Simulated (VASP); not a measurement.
# HfO2 (fluorite type) (Fm-3m) in VASP: a series of runs

Runs on HfO2 (fluorite type). Level: PBE. Tasks: relaxation of cell and atoms.

Everything below comes from runs of VASP 6.6.1. Logs are shortened: lines on timing, memory, paths and dates and some standing lists are left out, and cuts for length are marked.

## Step 1: The cell of the first run

Symmetry: Fm-3m, No. 225, cubic system. The conventional cell has a = 4.732 Å, b = 4.732 Å, c = 4.732 Å, α = 90.00°, β = 90.00°, γ = 90.00°. Within 2.7 Å of Hf (site symmetry m-3m) lie 8 O at 2.05 Å. Within 2.7 Å of O (site symmetry -43m) lie 4 Hf at 2.05 Å and 6 O at 2.37 Å.

## Step 2: Relaxation of cell and atoms, PBE, target pressure 88 GPa, at which the enthalpy is minimised

The input, INCAR:

```
SYSTEM = HfO2
PREC = Accurate
ENCUT = 600
EDIFF = 1E-6
ISMEAR = -1
SIGMA = 0.05
LREAL = .FALSE.
LASPH = .TRUE.
NELM = 100
ALGO = Normal
ISIF = 3
LWAVE = .FALSE.
LCHARG = .FALSE.
GGA = PE
IBRION = 2
NSW = 60
EDIFFG = -0.005
PSTRESS = 880.0
```

The input, KPOINTS:

```
Automatic mesh
0
G
  12 12 12
  0 0 0
```

The input, POSCAR:

```
HfO2
1.0
    0.0000000000      2.3660332050      2.3660332050
    2.3660332050      0.0000000000      2.3660332050
    2.3660332050      2.3660332050      0.0000000000
Hf O
1 2
Direct
    0.0000000000      0.0000000000      0.0000000000
    0.2500000000      0.2500000000      0.2500000000
    0.7500000000      0.7500000000      0.7500000000
```

Potentials or basis: VASP PAW PBE potentials, release 64 (Hf_pv, O).

On the command line:

```
$ cat potpaw_PBE.64/Hf_pv/POTCAR potpaw_PBE.64/O/POTCAR > POTCAR
$ mpirun -np 1 vasp_std > vasp.out
```

OUTCAR:

```text
SYSTEM = HfO2
   PREC = Accurate
   ENCUT = 600
   EDIFF = 1E-6
   ISMEAR = -1
   LREAL = .FALSE.
   LASPH = .TRUE.
   NELM = 100
   ISIF = 3
   GGA = PE
   IBRION = 2
   NSW = 60
   EDIFFG = -0.005
   PSTRESS = 880.0

 ion  position               nearest neighbor table
   1  0.000  0.000  0.000-   3 2.05   3 2.05   3 2.05   2 2.05   3 2.05   2 2.05   2 2.05   2 2.05

   2  0.250  0.250  0.250-   1 2.05   1 2.05   1 2.05   1 2.05
   3  0.750  0.750  0.750-   1 2.05   1 2.05   1 2.05   1 2.05

  LATTYP: Found a face centered cubic cell.
 ALAT       =     4.7320664100

  Lattice vectors:

 A1 = (   0.0000000000,   2.3660332050,   2.3660332050)
 A2 = (   2.3660332050,   0.0000000000,   2.3660332050)
 A3 = (   2.3660332050,   2.3660332050,   0.0000000000)

Analysis of symmetry for initial positions (statically):
=====================================================================
 Subroutine PRICEL returns:
 Original cell was already a primitive cell.

 Routine SETGRP: Setting up the symmetry group for a
 face centered cubic supercell.

 Subroutine GETGRP returns: Found 48 space group operations
 (whereof 48 operations were pure point group operations)
 out of a pool of 48 trial point group operations.

The static configuration has the point symmetry O_h .

Analysis of symmetry for dynamics (positions and initial velocities):
=====================================================================
 Subroutine PRICEL returns:
 Original cell was already a primitive cell.

 Routine SETGRP: Setting up the symmetry group for a
 face centered cubic supercell.

 Subroutine GETGRP returns: Found 48 space group operations
 (whereof 48 operations were pure point group operations)
 out of a pool of 48 trial point group operations.

The dynamic configuration has the point symmetry O_h .

 Subroutine INISYM returns: Found 48 space group operations
 (whereof 48 operations are pure point group operations),
 and found     1 'primitive' translations

----------------------------------------------------------------------------------------

                                     Primitive cell

  volume of cell :      26.4906

  direct lattice vectors                    reciprocal lattice vectors
     0.000000000  2.366033205  2.366033205    -0.211324169  0.211324169  0.211324169
     2.366033205  0.000000000  2.366033205     0.211324169 -0.211324169  0.211324169
     2.366033205  2.366033205  0.000000000     0.211324169  0.211324169 -0.211324169

  length of vectors
     3.346076248  3.346076248  3.346076248     0.366024197  0.366024197  0.366024197

  position of ions in fractional coordinates (direct lattice)
[... 103 lines left out ...]
  Fermi-wavevector in a.u.,A,eV,Ry     =   1.538810  2.907929 32.217712  2.367935
  Thomas-Fermi vector in A             =   2.645126
   LORBIT       =      0    0 simple, 1 ext, 2 COOP (PROOUT), +10 PAW based schemes
   GGA     = PE    functional components
   LHFCALC =     F    Hartree Fock is set to
   AEXX    =    0.0000 exact exchange contribution
   IVDW    =     0    specifies the selected vdW correction
   LEPSILON=     F    determine dielectric tensor
   LRPA    =     F    only Hartree local field effects (RPA)
 conjugate gradient relaxation of ions
 non-spin polarized calculation
  energy-cutoff  :      600.00
  volume of cell :       26.49
 maximum number of plane-waves:       903
   NGX = 13   NGY = 13   NGZ = 13

--------------------------------------- Ionic step        1  -------------------------------------------

 number of electron      21.9999997 magnetization

 Free energy of the ion-electron system (eV)
  ---------------------------------------------------
  ext. energy  EPLUGINS =         0.00000000
  ---------------------------------------------------
  free energy    TOTEN  =       -28.93877804 eV

  energy without entropy =      -28.93877804  energy(sigma->0) =      -28.93877804

------------------------ aborting loop because EDIFF is reached ----------------------------------------

  FORCE on cell =-STRESS in cart. coord.  units (eV):
  Direction    XX          YY          ZZ          XY          YZ          ZX
  --------------------------------------------------------------------------------------
  -------------------------------------------------------------------------------------
  Total       13.4775222     13.4775222     13.4775222      0.0000000      0.0000000      0.0000000
  in kB      815.1323641    815.1323641    815.1323641      0.0000000      0.0000000      0.0000000
  external PRESSURE =     -64.8676359 kB  Pullay stress =     880.0000000 kB
[... 104 lines left out ...]
--------------------------------------- Ionic step        4  -------------------------------------------

 number of electron      21.9999999 magnetization

 Free energy of the ion-electron system (eV)
  ---------------------------------------------------
  ext. energy  EPLUGINS =         0.00000000
  ---------------------------------------------------
  free energy    TOTEN  =       -28.78118614 eV

  energy without entropy =      -28.78118614  energy(sigma->0) =      -28.78118614

 E-fermi :   7.3081     XC(G=0): -13.0532

 val. band max:        6.3233295561   @ k =   0.5000   0.5000   0.0000
 cond. band min:      10.6539487198   @ k =   0.0000   0.0000   0.0000
 fundamental gap:      4.3306191637
 Fermi energy:         7.3080664201

 k-point     1 :       0.0000    0.0000    0.0000
  band No.  band energies     occupation
      1     -22.4261      2.00000
      2     -22.4261      2.00000
      3     -22.4261      2.00000
      4     -13.8801      2.00000
      5      -9.6576      2.00000
      6      -0.5293      2.00000
      7      -0.5293      2.00000
      8      -0.5293      2.00000
      9       5.6001      2.00000
     10       5.6001      2.00000
     11       5.6001      2.00000
     12      10.6539      0.00000
     13      10.6540      0.00000
     14      13.9242      0.00000
[... 401 lines left out ...]
      2     -22.7918      2.00000
      3     -22.5835      2.00000
      4     -11.8797      2.00000
      5     -10.3388      2.00000
      6       0.3811      2.00000
      7       1.2757      2.00000
      8       1.9122      2.00000
      9       3.7420      2.00000
     10       4.0922      2.00000
     11       4.9914      2.00000
     12      11.5424      0.00000
     13      12.2746      0.00000
     14      15.4880      0.00000
     15      16.5939      0.00000

 [... further k-points ...]

------------------------ aborting loop because EDIFF is reached ----------------------------------------

  FORCE on cell =-STRESS in cart. coord.  units (eV):
  Direction    XX          YY          ZZ          XY          YZ          ZX
  --------------------------------------------------------------------------------------
  -------------------------------------------------------------------------------------
  Total       14.3833959     14.3833959     14.3833959      0.0000000     -0.0000000      0.0000000
  in kB      879.8180870    879.8180870    879.8180870      0.0000000     -0.0000000      0.0000000
  external PRESSURE =      -0.1819130 kB  Pullay stress =     880.0000000 kB
[... 22 lines left out ...]
  energy  without entropy=      -28.7811861413  energy(sigma->0) =      -28.78118614

  enthalpy is  TOTEN    =       -14.3948163049 eV   P V=       14.3863698365

 reached required accuracy - stopping structural energy minimisation
```

Wall time 55 s (1 thread of Intel Xeon Platinum 8488C (Sapphire Rapids), shared host); peak memory 0.19 GiB.

Results:

| Item | Value |
| --- | --- |
| Free energy | -28.7812 eV |
| Relaxed volume | 8.73 Å³/atom |
| Relaxed cell | a = 3.333 Å, b = 3.333 Å, c = 3.333 Å, α = 60.00°, β = 60.00°, γ = 60.00° |
| Space group after relaxing (to 0.1 Å) | Fm-3m (No. 225) |
| Energy change on relaxing (the run minimises the enthalpy) | +52.5 meV/atom |
| Ionic steps | 4 |
| Pressure after relaxing | 88.0 GPa |
| Band gap on the k mesh | 4.33 eV (least direct gap 4.38 eV) |

The path:
```tsv
step	energy change (eV)	largest force (eV/Å)	pressure (GPa)	volume (Å³)
1	0.0000	0.0000	81.51	26.49
2	0.8158	0.0000	113.82	25.14
3	0.1544	0.0000	87.89	26.20
4	0.1576	0.0000	87.98	26.19
```

Final structure:
```
Hf O
1.0
     0.00000    2.35713    2.35713
     2.35713    0.00000    2.35713
     2.35713    2.35713    0.00000
Hf O
1 2
Direct
  0.00000 0.00000 0.00000
  0.25000 0.25000 0.25000
  0.75000 0.75000 0.75000
```

Caveat: the cell is relaxed towards a set pressure, so the run minimises the enthalpy, not the energy; spin-orbit coupling is left out, which moves the levels of the heavy elements. A k mesh can miss the band edges.

## Step 3: Relaxation of cell and atoms, PBE, target pressure 88 GPa, at which the enthalpy is minimised

The input, INCAR:

```
PREC = Accurate ; ENCUT = 600
EDIFF = 1E-7 ; ISMEAR = -1
SIGMA = 0.05 ; LREAL = False
LASPH = True ; NELM = 80
ALGO = Normal ; ISIF = 3
LWAVE = False ; LCHARG = False
GGA = PE ; IBRION = 2
NSW = 32 ; EDIFFG = -0.005
PSTRESS = 880.0
```

The input, KPOINTS:

```
regular mesh
0
Gamma
  12 12 12
```

The input, POSCAR:

```
HfO2
1.0
    0.0000000000      2.3655472230      2.3655472230
    2.3655472230      0.0000000000      2.3655472230
    2.3655472230      2.3655472230      0.0000000000
Hf O
1 2
Direct
    0.0000000000      0.0000000000      0.0000000000
    0.2500000000      0.2500000000      0.2500000000
    0.7500000000      0.7500000000      0.7500000000
```

Potentials or basis: VASP PAW PBE potentials, release 64 (Hf_pv, O).

On the command line:

```
$ cat potpaw_PBE.64/Hf_pv/POTCAR potpaw_PBE.64/O/POTCAR > POTCAR
$ mpirun -np 1 vasp_std > vasp.out
```

Wall time 64 s (1 thread of Intel Xeon Platinum 8488C (Sapphire Rapids), shared host); peak memory 0.18 GiB.

The run converged. Its results:

```
Free energy                                                : -28.7809 eV
Relaxed volume                                             : 8.73 Å³/atom
Relaxed cell                                               : a = 3.333 Å, b = 3.333 Å, c = 3.333 Å, α = 60.00°, β = 60.00°, γ = 60.00°
Space group after relaxing (to 0.1 Å)                      : Fm-3m (No. 225)
Energy change on relaxing (the run minimises the enthalpy) : +49.8 meV/atom
Ionic steps                                                : 4
Pressure after relaxing                                    : 88.0 GPa
Band gap on the k mesh                                     : 4.33 eV (least direct gap 4.38 eV)
```

The path:
```csv
step,energy change (eV),largest force (eV/Å),pressure (GPa),volume (Å³)
1,0.0000,0.0000,81.86,26.47
2,0.7683,0.0000,112.33,25.20
3,0.1465,0.0000,87.90,26.20
4,0.1495,0.0000,88.03,26.19
```

Final structure:
```xyz
3
Lattice="0.0000 2.3571 2.3571 2.3571 0.0000 2.3571 2.3571 2.3571 0.0000" Properties=species:S:1:pos:R:3 pbc="T T T"
Hf    0.0000    0.0000    0.0000
O     1.1786    1.1786    1.1786
O     3.5357    3.5357    3.5357
```

Levels at points of the mesh, in eV from the valence-band top:
```csv
k point,band 7,band 8,band 9,band 10,band 11,band 12,band 13,band 14,band 15
"(0.00, 0.00, 0.00)",-6.85,-6.85,-0.72,-0.72,-0.72,4.33,4.33,7.60,13.46
"(0.50, 0.00, 0.00)",-5.59,-3.35,-3.21,-2.04,-2.04,5.39,5.39,9.27,9.75
"(0.50, 0.50, 0.00)",-3.88,-3.88,-1.95,-1.95,0.00,4.38,6.70,8.87,10.23
```

Caveat: the cell is relaxed towards a set pressure, so the run minimises the enthalpy, not the energy; spin-orbit coupling is left out, which moves the levels of the heavy elements. A k mesh can miss the band edges.
